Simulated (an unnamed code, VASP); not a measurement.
**One calculation of TlH2, two programs**

INCAR

```
SYSTEM = TlH2
PREC = Accurate
ENCUT = 520
EDIFF = 1E-7
ISMEAR = 0
SIGMA = 0.1
LREAL = .False.
LASPH = .True.
NELM = 80
ALGO = Normal
ISIF = 2
LWAVE = .False.
LCHARG = .False.
GGA = PE
NBANDS = 24
```

KPOINTS

```
Automatic mesh
0
Gamma
  6 6 4
  0 0 0
```

POSCAR

```
TlH2
1.0
    3.3868184179      0.0000000000      0.0000000000
    0.0000000000      3.3868184179      0.0000000000
    0.0000000000      0.0000000000      7.1076769293
Tl H
2 4
Direct
    0.5000000000      0.0000000000      0.2800000000
    0.0000000000      0.5000000000      0.7200000000
    0.0000000000      0.0000000000      0.0000000000
    0.5000000000      0.5000000000      0.0000000000
    0.5000000000      0.0000000000      0.6400000000
    0.0000000000      0.5000000000      0.3600000000
```

Input for the unnamed code:

```yaml
crystal:
  lattice:
    - [3.3868184179, 0.0, 0.0]
    - [0.0, 3.3868184179, 0.0]
    - [0.0, 0.0, 7.1076769293]
  atoms:
    - { symbol: Tl, position: [0.5, 0.0, 0.28] }
    - { symbol: Tl, position: [0.0, 0.5, 0.72] }
    - { symbol: H, position: [0.0, 0.0, 0.0] }
    - { symbol: H, position: [0.5, 0.5, 0.0] }
    - { symbol: H, position: [0.5, 0.0, 0.64] }
    - { symbol: H, position: [0.0, 0.5, 0.36] }
basis:
  ecutwfc: 420
kpoints:
  mp_grid: { grid: [6, 6, 4] }
hamiltonian:
  xc: pbe
scf:
  occupations: { method: gaussian, width: 0.1 }
  lower_state_search: "off"
output:
  forces: true
  stress: true
  eigenvalues: true
```

Alike in both runs: task single point; functional PBE; k mesh 6 × 6 × 4; occupations gaussian, width 0.1 eV; no spin polarisation.

|  | VASP | unnamed code |
| --- | --- | --- |
| version | VASP 6.6.1 | unnamed code |
| potentials or method | VASP PAW PBE potentials, release 64 (Tl_d, H) | scalar-relativistic, plane waves, PAW |
| plane-wave cutoff (eV) | 520 | 420 |
| valence electrons in the cell | 30 | 30 |

The unnamed code gave:

- gap on the k mesh at the Fermi level (eV): none
- pressure (GPa): -1.4
- traceless stress, the component that is largest in VASP (GPa): -2.79
- rms of the force components (eV/Å): 0.247

Question: What did VASP give for the same quantities?

Answer: gap on the k mesh at the Fermi level (eV): none; pressure (GPa): -1.5; traceless stress, the component that is largest in VASP (GPa): -2.76; rms of the force components (eV/Å): 0.246.

Atom by atom the forces differ by 0.002 eV/Å (rms over components). A gap of «none» marks a metal or a gap that the smearing closes. With one functional, cell and mesh, what is left measures potentials, basis and numerics.

Spin-orbit coupling is off throughout.

Run times:

- unnamed code: 2.4 s of wall time on 1 thread of an Arm Neoverse V2, started by `dft run input.yaml --threads 1 --pin off --max-ram 2560MiB --backend cpu --events-out ev --progress --plain --runs-dir out`.

Each time is that of a single run on a host shared with other jobs, which can slow it. A run may also have computed things that aren't shown. The unnamed code was a development build.
